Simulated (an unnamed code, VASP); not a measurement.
**One calculation of NbH2, two programs**

File POSCAR:

```
NbH2
1.0
    0.0000000000      2.2815000000      2.2815000000
    2.2815000000      0.0000000000      2.2815000000
    2.2815000000      2.2815000000      0.0000000000
Nb H
1 2
Direct
    0.0375000000     -0.0125000000     -0.0125000000
    0.2125000000      0.2625000000      0.2625000000
    0.7500000000      0.7500000000      0.7500000000
```

File INCAR.step1:

```
SYSTEM = NbH2
PREC = Accurate ; ENCUT = 440
ISMEAR = -1 ; SIGMA = 0.05
LREAL = .FALSE. ; LASPH = .TRUE.
NELM = 120 ; NBANDS = 14
GGA = PE ; ALGO = Normal
EDIFF = 1E-5 ; LWAVE = .TRUE.
LCHARG = .FALSE. ; GGA_COMPAT = .FALSE.
```

Contents of INCAR.step2:

```
SYSTEM = NbH2
PREC = Accurate ; ENCUT = 440
EDIFF = 1E-8 ; ISMEAR = -1
SIGMA = 0.05 ; LREAL = .FALSE.
LASPH = .TRUE. ; NELM = 120
ALGO = Normal ; ISIF = 2
LWAVE = .FALSE. ; LCHARG = .FALSE.
METAGGA = R2SCAN ; LMIXTAU = .TRUE.
LEFG = .TRUE. ; NBANDS = 14
ISTART = 1 ; GGA_COMPAT = .FALSE.
```

The input KPOINTS:

```
regular mesh
0
G
  11 11 11
  0 0 0
```

Input for the unnamed code:

```yaml
crystal:
  lattice:
    - [0.0, 2.2815, 2.2815]
    - [2.2815, 0.0, 2.2815]
    - [2.2815, 2.2815, 0.0]
  atoms:
    - { symbol: Nb, position: [0.0375, -0.0125, -0.0125] }
    - { symbol: H, position: [0.2125, 0.2625, 0.2625] }
    - { symbol: H, position: [0.75, 0.75, 0.75] }
kpoints:
  mp_grid: { grid: [11, 11, 11] }
scf:
  occupations: { method: fermi_dirac, width: 0.05 }
hamiltonian:
  xc: r2scan
  pseudopotentials: { kind: paw }
output:
  forces: true
  stress: true
  eigenvalues: true
  efg: { contact_densities: true }
  populations: true
  write_density: true
  write_potential: true
  elf: true
  volumetric_format: npy
```

Change from the starting cell: shortest bond scaled by 1.1, PAW files.

Alike in both runs: task electric field gradients; functional r2SCAN; k mesh 11 × 11 × 11; occupations fermi-dirac, width 0.05 eV; no spin polarisation.

|  | VASP | unnamed code |
| --- | --- | --- |
| version | VASP 6.6.1 | unnamed code |
| potentials or method | VASP PAW PBE potentials, release 64 (Nb_sv, H) | PAW with the unnamed code's default frozen-core files, scalar-relativistic |
| plane-wave cutoff (eV) | 440 | 500 |
| valence electrons in the cell | 15 | 15 |

The unnamed code gave:

```
pressure (GPa)                                                : -0.5
traceless stress, the component that is largest in VASP (GPa) : 0.46
rms of the force components (eV/Å)                            : 0.423
size of Vzz on the site where it differs most (V/Å²)          : 14.4
```

Task: Estimate VASP's values.

Result: Pressure (GPa): -1.3; traceless stress, the component that is largest in VASP (GPa): 0.47; rms of the force components (eV/Å): 0.423; size of Vzz on the site where it differs most (V/Å²): 15.1.

VASP's potentials were made for PBE, not for r2SCAN. Atom by atom the forces differ by 0.001 eV/Å (rms over components). The functional is the same, so the differences come from potentials, cutoffs and numerics.

Time and hardware:

- unnamed code: 6.3 s of wall time on 1 thread of an Intel Xeon 6975P-C (Granite Rapids), started by `dft run input.yaml --threads 1 --pin off --max-ram 3072MiB --backend cpu --events-out ev --progress --plain --runs-dir out`.

Each time is that of a single run on a host shared with other jobs, which can slow it. A time includes anything else that the run computed. The unnamed code was a development build.
